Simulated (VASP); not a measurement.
# TiO2 (I4_1/amd) in VASP: a series of runs, part 2 of 2

VASP 6.6.1. Earlier steps stand in the parts before.

## (3) Single point, PBE+U (10.81 Å³/atom)

This run uses another cell than the first one, of 10.81 Å³/atom.

INCAR reads:

```
SYSTEM = TiO2
PREC = Accurate
ENCUT = 520
EDIFF = 1E-7
ISMEAR = 0
SIGMA = 0.02
LREAL = .FALSE.
LASPH = .TRUE.
NELM = 150
ALGO = Normal
ISIF = 2
LWAVE = .FALSE.
LCHARG = .FALSE.
LMAXMIX = 4
LDAU = .TRUE.
LDAUTYPE = 2
LDAUL = 2 -1
LDAUU = 4 0
LDAUJ = 0 0
LDAUPRINT = 1
GGA = PE
NBANDS = 33
```

KPOINTS reads:

```
regular mesh
0
G
  6 6 6
  0 0 0
```

POSCAR reads:

```
TiO2
1.0
    2.6573027580     -2.6573773065     -0.0198646031
    2.6573027580      2.6573773065     -0.0198646031
   -2.6229717586      0.0000000000      4.6105229056
Ti O
2 4
Direct
    0.1250005189      0.8749994811      0.2500000000
    0.8749994811      0.1250005189      0.7500000000
    0.3382167674      0.0882188817      0.6764342467
    0.6617832326      0.9117811183      0.3235657533
    0.9117811183      0.6617832326      0.8235657533
    0.0882188817      0.3382167674      0.1764342467
```

Potentials or basis: VASP PAW PBE potentials, release 64 (Ti_sv, O).

Run with:

```
$ cat potpaw_PBE.64/Ti_sv/POTCAR potpaw_PBE.64/O/POTCAR > POTCAR
$ mpirun -np 1 vasp_std > vasp.out
```

OUTCAR:

```text
SYSTEM = TiO2
   PREC = Accurate
   ENCUT = 520
   EDIFF = 1E-7
   ISMEAR = 0
   LREAL = .FALSE.
   LASPH = .TRUE.
   NELM = 150
   ISIF = 2
   GGA = PE

 ion  position               nearest neighbor table
   1  0.125  0.875  0.250-   4 1.91   6 1.91   4 1.91   6 1.91   3 1.96   5 1.96
   2  0.875  0.125  0.750-   3 1.91   5 1.91   5 1.91   3 1.91   6 1.96   4 1.96
   3  0.338  0.088  0.676-   2 1.91   2 1.91   1 1.96
   4  0.662  0.912  0.324-   1 1.91   1 1.91   2 1.96
   5  0.912  0.662  0.824-   2 1.91   2 1.91   1 1.96
   6  0.088  0.338  0.176-   1 1.91   1 1.91   2 1.96

  LATTYP: Found a body centered tetragonal cell.
 ALAT       =     3.7580988145
 C/A-ratio  =     2.4431431416

  Lattice vectors:

 A1 = (  -0.0343309994,  -2.6573773065,  -4.5906583025)
 A2 = (  -0.0343309994,   2.6573773065,  -4.5906583025)
 A3 = (   2.6916337574,   0.0000000000,   4.5707936994)

Analysis of symmetry for initial positions (statically):
=====================================================================
 Subroutine PRICEL returns:
 Original cell was already a primitive cell.

 Routine SETGRP: Setting up the symmetry group for a
 body centered tetragonal supercell.
[... 244 lines left out ...]

  energy without entropy =      -48.01457585  energy(sigma->0) =      -48.01457585

 E-fermi :   4.2906     XC(G=0): -11.0317

 val. band max:        4.1644533296   @ k =   0.5000   0.5000   0.0000
 cond. band min:       6.7826809229   @ k =   0.0000   0.0000   0.0000
 fundamental gap:      2.6182275933
 Fermi energy:         4.2905922450

 k-point     1 :       0.0000    0.0000    0.0000
  band No.  band energies     occupation
      1     -53.1195      2.00000
      2     -53.0417      2.00000
      3     -29.5876      2.00000
      4     -29.3269      2.00000
      5     -29.3269      2.00000
      6     -29.2376      2.00000
[... 853 lines left out ...]
     32      11.0681      0.00000
     33      12.1563      0.00000

 [... further k-points ...]
[... 5 lines left out ...]
  --------------------------------------------------------------------------------------
  -------------------------------------------------------------------------------------
  Total        9.8556831      9.8557113      9.3837833      0.0000000     -0.0000000     -0.0035000
  in kB      243.5419684    243.5426649    231.8809391      0.0000000     -0.0000000     -0.0864874
  external PRESSURE =     239.6551908 kB  Pullay stress =       0.0000000 kB

 VOLUME and BASIS-vectors are now :
 -----------------------------------------------------------------------------
  energy-cutoff  :      520.00
  volume of cell :       64.84
      direct lattice vectors                 reciprocal lattice vectors
     2.657302758 -2.657377306 -0.019864603     0.188964361 -0.188155441  0.107503681
     2.657302758  2.657377306 -0.019864603     0.188964361  0.188155441  0.107503681
    -2.622971759  0.000000000  4.610522906     0.001628319  0.000000000  0.217821505

 POSITION                                       TOTAL-FORCE (eV/Angst)
 -----------------------------------------------------------------------------------
      2.00156      1.99303      1.13277         0.000000      0.000000     -0.000000
      0.69007     -1.99303      3.43803         0.000000      0.000000      0.000000
     -0.64110     -0.66434      3.11024         0.001499     -0.000000      0.200410
      3.33273      0.66434      1.46055        -0.001499      0.000000     -0.200410
      2.02125     -0.66434      3.76581        -0.001499     -0.000000     -0.200410
      0.67039      0.66434      0.80498         0.001499     -0.000000      0.200410
 -----------------------------------------------------------------------------------
    total drift:                               -0.005126     -0.014149      0.001973

  FREE ENERGIE OF THE ION-ELECTRON SYSTEM (eV)
  ---------------------------------------------------
  free  energy   TOTEN  =       -48.0145758472 eV

  energy  without entropy=      -48.0145758472  energy(sigma->0) =      -48.01457585
```

Wall time 48 s (1 thread of Intel Xeon Platinum 8559C (Emerald Rapids), shared host); peak memory 0.2 GiB.

What came out:

- Free energy: -48.0146 eV
- Pressure: 24.0 GPa
- Largest force: 0.200 eV/Å
- Band gap on the k mesh: 2.62 eV (least direct gap 3.11 eV)

Forces on the atoms (eV/Å):
```
Ti   0.000  0.000  0.000
Ti   0.000  0.000  0.000
O    0.001  0.000  0.200
O   -0.001  0.000 -0.200
O   -0.001  0.000 -0.200
O    0.001  0.000  0.200
```

Stress tensor (GPa, compression positive):
```
24.35  0.00 -0.01
 0.00 24.35  0.00
-0.01  0.00 23.19
```

Eigenvalues of the final occupation matrices:
```
    site  spin  trace               eigenvalues
site 1 d     1   0.85  0.11 0.11 0.11 0.26 0.26
site 1 d     2   0.85  0.11 0.11 0.11 0.26 0.26
site 2 d     1   0.85  0.11 0.11 0.11 0.26 0.26
site 2 d     2   0.85  0.11 0.11 0.11 0.26 0.26
```

Caveat: the cell stands under pressure.

## (4) Single point, PBE+U (11.16 Å³/atom)

This run uses another cell than the first one, of 11.16 Å³/atom.

INCAR reads:

```
SYSTEM = TiO2
PREC = Accurate
ENCUT = 520
EDIFF = 1E-7
ISMEAR = 0
SIGMA = 0.02
LREAL = .False.
LASPH = .True.
NELM = 150
ALGO = Normal
ISIF = 2
LWAVE = .False.
LCHARG = .False.
LMAXMIX = 4
LDAU = .True.
LDAUTYPE = 2
LDAUL = 2 -1
LDAUU = 4 0
LDAUJ = 0 0
LDAUPRINT = 1
GGA = PE
NBANDS = 33
```

KPOINTS reads:

```
Automatic mesh
0
Gamma
  6 6 6
  0 0 0
```

POSCAR reads:

```
TiO2
1.0
    2.6696424162     -2.6697178139     -0.0199496320
    2.6696424162      2.6697178139     -0.0199496320
   -2.6344944983      0.0000000000      4.7182116849
Ti O
2 4
Direct
    0.1250015788      0.8749984212      0.2500000000
    0.8749984212      0.1250015788      0.7500000000
    0.3351078714      0.0851123351      0.6702188308
    0.6648921286      0.9148876649      0.3297811692
    0.9148876649      0.6648921286      0.8297811692
    0.0851123351      0.3351078714      0.1702188308
```

Run with:

```
$ cat potpaw_PBE.64/Ti_sv/POTCAR potpaw_PBE.64/O/POTCAR > POTCAR
$ mpirun -np 1 vasp_std > vasp.out
```

It took 49 s on 1 thread of Intel Xeon Platinum 8559C (Emerald Rapids), shared host; peak memory 0.2 GiB.

Results (log left out):

| Item | Value |
| --- | --- |
| Free energy | -48.2607 eV |
| Pressure | 16.7 GPa |
| Largest force | 0.177 eV/Å |
| Band gap on the k mesh | 2.67 eV (least direct gap 3.08 eV) |

Forces in eV/Å, atoms in the order of the input:
```
Ti   0.000  0.000  0.000
Ti   0.000  0.000  0.000
O    0.001  0.000  0.177
O   -0.001  0.000 -0.177
O   -0.001  0.000 -0.177
O    0.001  0.000  0.177
```

Stress tensor (GPa, compression positive):
```
17.04  0.00 -0.01
 0.00 17.04  0.00
-0.01  0.00 15.96
```

Levels at points of the mesh, in eV from the valence-band top:
```csv
k point,band 22,band 23,band 24,band 25,band 26,band 27
"(0.00, 0.00, 0.00)",-0.73,-0.51,-0.51,2.67,3.51,4.41
"(0.50, 0.00, 0.00)",-1.00,-0.92,-0.68,3.84,4.03,4.08
"(0.50, 0.50, 0.00)",-2.12,0.00,0.00,3.99,3.99,4.41
"(0.00, 0.00, 0.50)",-1.33,-0.17,-0.17,3.07,3.07,4.41
```

Eigenvalues of the final occupation matrices:
| site | spin | trace | eigenvalues |
| --- | --- | --- | --- |
| site 1 d | 1 | 0.83 | 0.10 0.10 0.11 0.26 0.26 |
| site 1 d | 2 | 0.83 | 0.10 0.10 0.11 0.26 0.26 |
| site 2 d | 1 | 0.83 | 0.10 0.10 0.11 0.26 0.26 |
| site 2 d | 2 | 0.83 | 0.10 0.10 0.11 0.26 0.26 |

Caveat: the cell stands under pressure. A k mesh can miss the band edges.

## (5) Single point, PBE+U (11.52 Å³/atom)

This run uses another cell than the first one, of 11.52 Å³/atom.

INCAR reads:

```
  ALGO = Normal
  EDIFF = 1E-6
  ENCUT = 520
  GGA = PE
  ISIF = 2
  ISMEAR = 0
  LASPH = True
  LCHARG = True
  LDAU = True
  LDAUJ = 0 0
  LDAUL = 2 -1
  LDAUPRINT = 1
  LDAUTYPE = 2
  LDAUU = 4 0
  LELF = True
  LMAXMIX = 4
  LREAL = False
  LVHAR = True
  LWAVE = False
  NBANDS = 33
  NELM = 150
  PREC = Accurate
  SIGMA = 0.02
```

KPOINTS reads:

```
k-points
0
Gamma
  6 6 6
```

POSCAR reads:

```
TiO2
1.0
    2.6832883855     -2.6833257889     -0.0200784989
    2.6832883855      2.6833257889     -0.0200784989
   -2.6474341409      0.0000000000      4.8191676196
Ti O
2 4
Direct
    0.1250007518      0.8749992482      0.2500000000
    0.8749992482      0.1250007518      0.7500000000
    0.3324221155      0.0824441682      0.6648472670
    0.6675778845      0.9175558318      0.3351527330
    0.9175558318      0.6675778845      0.8351527330
    0.0824441682      0.3324221155      0.1648472670
```

Run with:

```
$ cat potpaw_PBE.64/Ti_sv/POTCAR potpaw_PBE.64/O/POTCAR > POTCAR
$ mpirun -np 1 vasp_std > vasp.out
```

Run time: 1.8 min. Hardware: 1 thread of Intel Xeon Platinum 8559C (Emerald Rapids), shared host; peak memory 0.25 GiB.

The run converged. Its results:

```
Free energy            : -48.4197 eV
Pressure               : 10.1 GPa
Largest force          : 0.163 eV/Å
Band gap on the k mesh : 2.71 eV (least direct gap 3.03 eV)
```

Forces on the atoms (eV/Å):
```
Ti   0.000  0.000  0.000
Ti   0.000  0.000  0.000
O    0.001  0.000  0.163
O   -0.001  0.000 -0.163
O   -0.001  0.000 -0.163
O    0.001  0.000  0.163
```

Stress tensor (GPa, compression positive):
```
10.45  0.00 -0.01
 0.00 10.45  0.00
-0.01  0.00  9.44
```

Levels at points of the mesh, in eV from the valence-band top:
```
           k point  band 21  band 22  band 23  band 24  band 25  band 26  band 27  band 28
(0.00, 0.00, 0.00)    -0.72    -0.72    -0.41    -0.41     2.71     3.46     4.45     4.45
(0.50, 0.00, 0.00)    -1.79    -0.88    -0.87    -0.65     3.79     4.00     4.05     4.17
(0.50, 0.50, 0.00)    -1.98    -1.98     0.00     0.00     3.87     3.87     4.29     4.29
(0.00, 0.00, 0.50)    -1.24    -1.24    -0.10    -0.10     3.07     3.07     4.34     4.34
(0.50, 0.00, 0.50)    -1.79    -0.88    -0.87    -0.65     3.79     4.00     4.05     4.17
(0.50, 0.50, 0.50)    -1.98    -1.98     0.00     0.00     3.87     3.87     4.29     4.29
```

Eigenvalues of the final occupation matrices:
```csv
site,spin,trace,eigenvalues
site 1 d,1,0.81,0.10 0.10 0.11 0.25 0.25
site 1 d,2,0.81,0.10 0.10 0.11 0.25 0.25
site 2 d,1,0.81,0.10 0.10 0.11 0.25 0.25
site 2 d,2,0.81,0.10 0.10 0.11 0.25 0.25
```

Caveat: the cell stands under pressure.

## (6) Overview

```tsv
cell	gap on the mesh (eV)	pressure (GPa)	largest force (eV/Å)
a = 3.745, b = 3.745, c = 5.196 Å, angles 111.1, 111.1, 90.0°, 6 atoms, atomic positions A	2.53	31.7	0.21
a = 3.758, b = 3.758, c = 5.304 Å, angles 110.7, 110.7, 90.0°, 6 atoms, atomic positions B	2.62	24.0	0.20
a = 3.776, b = 3.776, c = 5.404 Å, angles 110.4, 110.4, 90.0°, 6 atoms, atomic positions C	2.67	16.7	0.18
a = 3.795, b = 3.795, c = 5.498 Å, angles 110.2, 110.2, 90.0°, 6 atoms, atomic positions D	2.71	10.1	0.16
```

Alike in all rows: task single point; level PBE+U; potentials or basis VASP PAW PBE potentials, release 64 (Ti_sv, O); no spin polarisation; Ti d U = 4.0 eV; k mesh 6 × 6 × 6; cutoff (eV) 520; smearing gaussian 0.02 eV.

Caveats: the cell stands under pressure.

Total energies depend on the potentials used, so only differences within one code and one set of settings carry meaning.
